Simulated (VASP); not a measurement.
# KMgI3 (P1) in VASP: single point with PBEsol

Aim: the single point of KMgI3 with PBEsol.

Everything below comes from runs of VASP 6.6.1. Logs are shortened: lines on timing, memory, paths and dates and some standing lists are left out, and cuts for length are marked.

### 1 The cell of the first run

The typed cell holds 20 atoms: a = 8.153 Å, b = 7.767 Å, c = 11.248 Å, α = 90.01°, β = 89.98°, γ = 89.96°.

### 2 Single point, PBEsol

Contents of INCAR:

```
SYSTEM = KMgI3
  PREC = Accurate
  ENCUT = 520
  EDIFF = 1E-7
  ISMEAR = -1
  SIGMA = 0.05
  LREAL = Auto
  LASPH = .TRUE.
  NELM = 60
  ALGO = Normal
  ISIF = 2
  LWAVE = .FALSE.
  LCHARG = .TRUE.
  GGA = PS
  LELF = .TRUE.
  LVHAR = .TRUE.
  NBANDS = 80
```

Contents of KPOINTS:

```
Automatic mesh
0
G
  2 2 2
  0 0 0
```

Contents of POSCAR:

```
KMgI3
1.0
    5.7617197374      5.7677505633      0.0011321046
   -5.4910767215      5.4926110860     -0.0023146789
    0.0002983685      0.0019021480     11.2478879900
K Mg I
4 4 12
Direct
    0.0862093519      0.0315568008     -0.0001444255
   -0.0886605895     -0.0321300727      0.5004816086
    0.5858487414      0.4676007677     -0.0000703961
    0.4114804987      0.5318630709      0.5004398477
    0.4986649815     -0.0002525692      0.2501867804
    0.4987361586     -0.0002451985      0.7502217748
   -0.0012804214      0.4997319505      0.2502249762
   -0.0012551384      0.4998165360      0.7501878857
    0.4895570154     -0.0970934963      0.0003284972
    0.1918062513      0.8097222114      0.2958622768
    0.3054108233      0.3098153391      0.2045150087
    0.5079235249      0.0965409946      0.5000565447
    0.1918930880      0.8096735052      0.7046652273
    0.3052721767      0.3097487030      0.7957253966
   -0.0109663442      0.5966895157      0.0003233242
    0.8056252334      0.1897329534      0.2044875717
    0.6920054170      0.6896725506      0.2958718159
    0.0083620774      0.4027326708      0.5000811587
    0.8055827339      0.1898361566      0.7956948673
    0.6921515810      0.6897196281      0.7046375823
```

Potentials or basis: VASP PAW PBE potentials, release 64 (K_sv, Mg, I).

Launch:

```bash
cat potpaw_PBE.64/K_sv/POTCAR potpaw_PBE.64/Mg/POTCAR potpaw_PBE.64/I/POTCAR > POTCAR
mpirun -np 1 vasp_std > vasp.out
```

OUTCAR:

```text
SYSTEM = KMgI3
   PREC = Accurate
   ENCUT = 520
   EDIFF = 1E-7
   ISMEAR = -1
   LREAL = Auto
   LASPH = .TRUE.
   NELM = 60
   ISIF = 2
   GGA = PS

 ion  position               nearest neighbor table
   1  0.086  0.032  1.000-   9 3.44  19 3.47  16 3.47  15 3.47  14 3.62  11 3.63
   2  0.911  0.968  0.500-  12 3.44  13 3.47  10 3.47  18 3.47  20 3.62  17 3.63
   3  0.586  0.468  1.000-  15 3.44  14 3.47  11 3.47   9 3.47  19 3.62  16 3.63
   4  0.411  0.532  0.500-  18 3.44  20 3.47  17 3.47  12 3.47  13 3.62  10 3.63
   5  0.499  1.000  0.250-   9 2.91  12 2.91  11 2.92  17 2.92  10 2.95  16 2.95
   6  0.499  1.000  0.750-   9 2.91  12 2.91  14 2.92  20 2.92  19 2.95  13 2.95
   7  0.999  0.500  0.250-  18 2.91  15 2.91  10 2.92  16 2.92  11 2.95  17 2.95
   8  0.999  0.500  0.750-  15 2.91  18 2.91  13 2.92  19 2.92  20 2.95  14 2.95
   9  0.490  0.903  0.000-   5 2.91   6 2.91   1 3.44   3 3.47
  10  0.192  0.810  0.296-   7 2.92   5 2.95   2 3.47   4 3.63
  11  0.305  0.310  0.205-   5 2.92   7 2.95   3 3.47   1 3.63
  12  0.508  0.097  0.500-   5 2.91   6 2.91   2 3.44   4 3.47
  13  0.192  0.810  0.705-   8 2.92   6 2.95   2 3.47   4 3.62
  14  0.305  0.310  0.796-   6 2.92   8 2.95   3 3.47   1 3.62
  15  0.989  0.597  0.000-   7 2.91   8 2.91   3 3.44   1 3.47
  16  0.806  0.190  0.204-   7 2.92   5 2.95   1 3.47   3 3.63
  17  0.692  0.690  0.296-   5 2.92   7 2.95   4 3.47   2 3.63
  18  0.008  0.403  0.500-   7 2.91   8 2.91   4 3.44   2 3.47
  19  0.806  0.190  0.796-   8 2.92   6 2.95   1 3.47   3 3.62
  20  0.692  0.690  0.705-   6 2.92   8 2.95   4 3.47   2 3.62

  LATTYP: Found a triclinic cell.
 ALAT       =    11.2561601693
 B/A-ratio  =     0.6899902307
 C/A-ratio  =     0.9992651122
 COS(alpha) =     0.0001971862
 COS(beta)  =     0.0003368654
 COS(gamma) =     0.6895102294

  Lattice vectors:

 A1 = ( -11.2527964589,  -0.2751394773,  -0.0034467835)
 A2 = (  -5.4910767215,   5.4926110860,  -0.0023146789)
 A3 = (  -0.0002983685,  -0.0019021480, -11.2478879900)

Analysis of symmetry for initial positions (statically):
=====================================================================
 Subroutine PRICEL returns:
 Original cell was already a primitive cell.

 Routine SETGRP: Setting up the symmetry group for a
 triclinic supercell.

 Subroutine GETGRP returns: Found  1 space group operations
 (whereof  1 operations were pure point group operations)
 out of a pool of  2 trial point group operations.

The static configuration has the point symmetry C_1 .

Analysis of symmetry for dynamics (positions and initial velocities):
=====================================================================
 Subroutine PRICEL returns:
 Original cell was already a primitive cell.

 Routine SETGRP: Setting up the symmetry group for a
 triclinic supercell.

 Subroutine GETGRP returns: Found  1 space group operations
 (whereof  1 operations were pure point group operations)
 out of a pool of  2 trial point group operations.

The dynamic configuration has the point symmetry C_1 .

 Subroutine INISYM returns: Found  1 space group operations
 (whereof  1 operations are pure point group operations),
 and found     1 'primitive' translations

----------------------------------------------------------------------------------------

                                     Primitive cell

  volume of cell :     712.1943

  direct lattice vectors                    reciprocal lattice vectors
     5.761719737  5.767750563  0.001132105     0.086746381  0.086722142 -0.000016967
    -5.491076721  5.492611086 -0.002314679    -0.091091729  0.090996485 -0.000012972
     0.000298368  0.001902148 11.247887990    -0.000027477  0.000009997  0.088905579

  length of vectors
     8.152567827  7.766640552 11.247888155     0.122660771  0.128755829  0.088905583

  position of ions in fractional coordinates (direct lattice)
     0.086209352  0.031556801  0.999855575
     0.911339410  0.967869927  0.500481609
     0.585848741  0.467600768  0.999929604
     0.411480499  0.531863071  0.500439848
     0.498664981  0.999747431  0.250186780
     0.498736159  0.999754802  0.750221775
[... 12 lines left out ...]
     0.805582734  0.189836157  0.795694867
     0.692151581  0.689719628  0.704637582

  ion indices of the primitive-cell ions
   primitive index   ion index
                 1           1
                 2           2
                 3           3
                 4           4
                 5           5
                 6           6
[... 12 lines left out ...]
                19          19
                20          20

----------------------------------------------------------------------------------------

 KPOINTS: Automatic mesh

Automatic generation of k-mesh.
 Grid dimensions read from file:
 generate k-points for:    2    2    2

 Generating k-lattice:

  Cartesian coordinates                     Fractional coordinates (reciprocal lattice)
     0.043373191  0.043361071 -0.000008483     0.500000000  0.000000000  0.000000000
    -0.045545864  0.045498242 -0.000006486    -0.000000000  0.500000000  0.000000000
    -0.000013738  0.000004999  0.044452789     0.000000000  0.000000000  0.500000000

  Length of vectors
     0.061330386  0.064377914  0.044452792

  Shift w.r.t. Gamma in fractional coordinates (k-lattice)
     0.000000000  0.000000000  0.000000000

 Subroutine IBZKPT returns following result:
 ===========================================

 Found      8 irreducible k-points:

 Following reciprocal coordinates:
            Coordinates               Weight
  0.000000  0.000000  0.000000      1.000000
  0.500000 -0.000000 -0.000000      1.000000
  0.000000  0.500000 -0.000000      1.000000
  0.500000  0.500000 -0.000000      1.000000
  0.000000  0.000000  0.500000      1.000000
  0.500000 -0.000000  0.500000      1.000000
  0.000000  0.500000  0.500000      1.000000
  0.500000  0.500000  0.500000      1.000000
   k-points           NKPTS =      8   k-points in BZ     NKDIM =      8   number of bands    NBANDS=     80
   number of dos      NEDOS =    301   number of ions     NIONS =     20
   total plane-waves  NPLWV = 322560
   dimension x,y,z NGX =    64 NGY =   60 NGZ =   84
   dimension x,y,z NGXF=   128 NGYF=  120 NGZF=  168
   ions per type =               4   4  12
   NGX,Y,Z   is equivalent  to a cutoff of  13.05, 12.84, 12.42 a.u.
   NGXF,Y,Z  is equivalent  to a cutoff of  26.10, 25.69, 24.83 a.u.
 SYSTEM =  KMgI3
   PREC   = accura    normal or accurate (medium, high low for compatibility)
   ISTART =      0    job   : 0-new  1-cont  2-samecut
   ICHARG =      2    charge: 1-file 2-atom 10-const
   ISPIN  =      1    spin polarized calculation?
   LNONCOLLINEAR =      F non collinear calculations
   LSORBIT =      F    spin-orbit coupling
   LASPH  =      T    aspherical Exc in radial PAW
   ENCUT  =  520.0 eV  38.22 Ry    6.18 a.u.  15.16 14.44 20.91*2*pi/ulx,y,z
   NELM   =     60;   NELMIN=  2; NELMDL= -5     # of ELM steps
   EDIFF  = 0.1E-06   stopping-criterion for ELM
   LREAL  =      T    real-space projection
   EDIFFG = 0.1E-05   stopping-criterion for IOM
   NSW    =      0    number of steps for IOM
   IBRION =     -1    ionic relax: 0-MD 1-quasi-New 2-CG
   NFREE  =      0    steps in history (QN), initial steepest desc. (CG)
   ISIF   =      2    stress and relaxation
   ISYM   =      2    0-nonsym 1-usesym 2-fastsym
   POTIM  = 0.5000    time-step for ionic-motion
   TEBEG  =    0.0;   TEEND  =   0.0 temperature during run
   PSTRESS=    0.0 pullay stress
   NELECT =     128.0000    total number of electrons
   NUPDOWN=      -1.0000    fix difference up-down
   EMIN   =  10.00;   EMAX   =-10.00  energy-range for DOS
   EFERMI =   0.00;   METHOD = LEGACY
   ISMEAR =    -1;   SIGMA  =   0.05  broadening in eV -4-tet -1-fermi 0-gaus
   EFERMI_NEDOS =   21; number of points for ismear=-14 and -15
   IALGO  =     38    algorithm
   IMIX   =      4    mixing-type and parameters
     AMIX     =   0.40;   BMIX     =  1.00
     AMIX_MAG =   1.60;   BMIX_MAG =  1.00
  volume/ion in A,a.u.               =      35.61       240.31
  Fermi-wavevector in a.u.,A,eV,Ry     =   0.923872  1.745866 11.613119  0.853540
  Thomas-Fermi vector in A             =   2.049556
   LORBIT       =      0    0 simple, 1 ext, 2 COOP (PROOUT), +10 PAW based schemes
   GGA     = PS    functional components
   LHFCALC =     F    Hartree Fock is set to
   AEXX    =    0.0000 exact exchange contribution
   IVDW    =     0    specifies the selected vdW correction
   LEPSILON=     F    determine dielectric tensor
   LRPA    =     F    only Hartree local field effects (RPA)
 non-spin polarized calculation
  energy-cutoff  :      520.00
  volume of cell :      712.19
 maximum number of plane-waves:     19220
 NGX is ok and might be reduce to    64
   NGX = 31   NGY = 29   NGZ = 41

 number of electron     128.0000000 magnetization

 Free energy of the ion-electron system (eV)
  ---------------------------------------------------
  ext. energy  EPLUGINS =         0.00000000
  ---------------------------------------------------
  free energy    TOTEN  =       -56.22186457 eV

  energy without entropy =      -56.22186457  energy(sigma->0) =      -56.22186457

 E-fermi :   2.7684     XC(G=0):  -8.2424

 val. band max:        1.5040498901   @ k =   0.0000   0.0000   0.0000
 cond. band min:       4.1066469643   @ k =   0.0000   0.0000   0.0000
 fundamental gap:      2.6025970742
 Fermi energy:         2.7683919851

 k-point     1 :       0.0000    0.0000    0.0000
  band No.  band energies     occupation
      1     -26.9844      2.00000
      2     -26.9842      2.00000
      3     -26.9830      2.00000
      4     -26.9829      2.00000
      5     -10.6938      2.00000
      6     -10.6598      2.00000
[... 68 lines left out ...]
     75       7.3066      0.00000
     76       7.3598      0.00000

 k-point     2 :       0.5000   -0.0000   -0.0000
  band No.  band energies     occupation
      1     -26.9844      2.00000
      2     -26.9842      2.00000
      3     -26.9831      2.00000
      4     -26.9830      2.00000
      5     -10.6565      2.00000
      6     -10.6555      2.00000
[... 68 lines left out ...]
     75       7.5794      0.00000
     76       7.5841      0.00000

 k-point     3 :       0.0000    0.5000   -0.0000
  band No.  band energies     occupation
      1     -26.9844      2.00000
      2     -26.9842      2.00000
      3     -26.9831      2.00000
      4     -26.9830      2.00000
      5     -10.6642      2.00000
      6     -10.6633      2.00000
[... 68 lines left out ...]
     75       7.3194      0.00000
     76       7.3220      0.00000

 k-point     4 :       0.5000    0.5000   -0.0000
  band No.  band energies     occupation
      1     -26.9844      2.00000
      2     -26.9842      2.00000
      3     -26.9831      2.00000
      4     -26.9830      2.00000
      5     -10.7019      2.00000
      6     -10.7012      2.00000
[... 68 lines left out ...]
     75       7.2282      0.00000
     76       7.2306      0.00000

 k-point     5 :       0.0000    0.0000    0.5000
  band No.  band energies     occupation
      1     -26.9844      2.00000
      2     -26.9843      2.00000
      3     -26.9830      2.00000
      4     -26.9830      2.00000
      5     -10.6538      2.00000
      6     -10.6534      2.00000
[... 68 lines left out ...]
     75       7.1302      0.00000
     76       7.1343      0.00000

 k-point     6 :       0.5000   -0.0000    0.5000
  band No.  band energies     occupation
      1     -26.9843      2.00000
      2     -26.9842      2.00000
      3     -26.9830      2.00000
      4     -26.9830      2.00000
      5     -10.6459      2.00000
      6     -10.6454      2.00000
[... 68 lines left out ...]
     75       7.4326      0.00000
     76       7.4339      0.00000

 k-point     7 :       0.0000    0.5000    0.5000
  band No.  band energies     occupation
      1     -26.9843      2.00000
      2     -26.9842      2.00000
      3     -26.9830      2.00000
      4     -26.9830      2.00000
      5     -10.6571      2.00000
      6     -10.6571      2.00000
[... 68 lines left out ...]
     75       7.3248      0.00000
     76       7.3249      0.00000

 k-point     8 :       0.5000    0.5000    0.5000
  band No.  band energies     occupation
      1     -26.9843      2.00000
      2     -26.9842      2.00000
      3     -26.9830      2.00000
      4     -26.9830      2.00000
      5     -10.6803      2.00000
      6     -10.6800      2.00000
[... 68 lines left out ...]
     75       7.5665      0.00000
     76       7.5666      0.00000
 [bands above 76 left out]

------------------------ aborting loop because EDIFF is reached ----------------------------------------

  FORCE on cell =-STRESS in cart. coord.  units (eV):
  Direction    XX          YY          ZZ          XY          YZ          ZX
  --------------------------------------------------------------------------------------
  -------------------------------------------------------------------------------------
  Total        0.0390464     -0.0196939     -0.0023691      0.0363952     -0.0081426     -0.0102358
  in kB        0.0878401     -0.0443042     -0.0053296      0.0818760     -0.0183179     -0.0230269
  external PRESSURE =       0.0127354 kB  Pullay stress =       0.0000000 kB

 VOLUME and BASIS-vectors are now :
 -----------------------------------------------------------------------------
  energy-cutoff  :      520.00
  volume of cell :      712.19
      direct lattice vectors                 reciprocal lattice vectors
     5.761719737  5.767750563  0.001132105     0.086746381  0.086722142 -0.000016967
    -5.491076721  5.492611086 -0.002314679    -0.091091729  0.090996485 -0.000012972
     0.000298368  0.001902148 11.247887990    -0.000027477  0.000009997  0.088905579

 POSITION                                       TOTAL-FORCE (eV/Angst)
 -----------------------------------------------------------------------------------
      0.32373      0.67247     11.24629        -0.004465     -0.000327      0.004784
     -0.06362     10.57346      5.62815         0.000742     -0.004772     -0.003662
      0.80816      5.94928     11.24668         0.000790     -0.003231      0.004798
     -0.54952      5.29559      5.62813        -0.003401      0.001141     -0.002421
     -2.61645      8.36787      2.81232         0.001372      0.001882     -0.000090
     -2.61593      8.36928      8.43666         0.000961      0.001396     -0.001640
[... 12 lines left out ...]
      3.59937      5.69061      8.95036        -0.004457     -0.007092     -0.003931
      0.20089      7.78186      7.92487        -0.001852      0.000671      0.002416
 -----------------------------------------------------------------------------------
    total drift:                               -0.015436     -0.018048      0.013768

  FREE ENERGIE OF THE ION-ELECTRON SYSTEM (eV)
  ---------------------------------------------------
  free  energy   TOTEN  =       -56.2218645670 eV

  energy  without entropy=      -56.2218645670  energy(sigma->0) =      -56.22186457
```

Wall time 14 min (1 thread of Intel Xeon 6975P-C, shared host); peak memory 0.81 GiB.

What came out:

```yaml
Free_energy: -56.2219 eV
Pressure: 0.0 GPa
Largest_force: 0.011 eV/Å
Band_gap_on_the_k_mesh: 2.60 eV, direct
```

Forces on the atoms (eV/Å):
```
K   -0.004  0.000  0.005
K    0.001 -0.005 -0.004
K    0.001 -0.003  0.005
K   -0.003  0.001 -0.002
Mg   0.001  0.002  0.000
Mg   0.001  0.001 -0.002
Mg   0.000  0.000 -0.001
Mg   0.000 -0.001  0.000
I    0.007  0.004 -0.008
I    0.003  0.008 -0.005
I    0.002 -0.003  0.001
I   -0.007  0.000  0.007
I    0.004  0.009  0.004
I    0.003 -0.002 -0.001
I    0.004  0.006 -0.005
I   -0.004 -0.007  0.005
I    0.000  0.002 -0.002
I   -0.001 -0.005  0.005
I   -0.004 -0.007 -0.004
I   -0.002  0.001  0.002
```

Caveat: the PAW data sets were made with another functional, which shifts forces and pressure a little; spin-orbit coupling is left out, which moves the levels of the heavy elements. A hybrid or GW would open this gap; PBEsol tends to underestimate it.
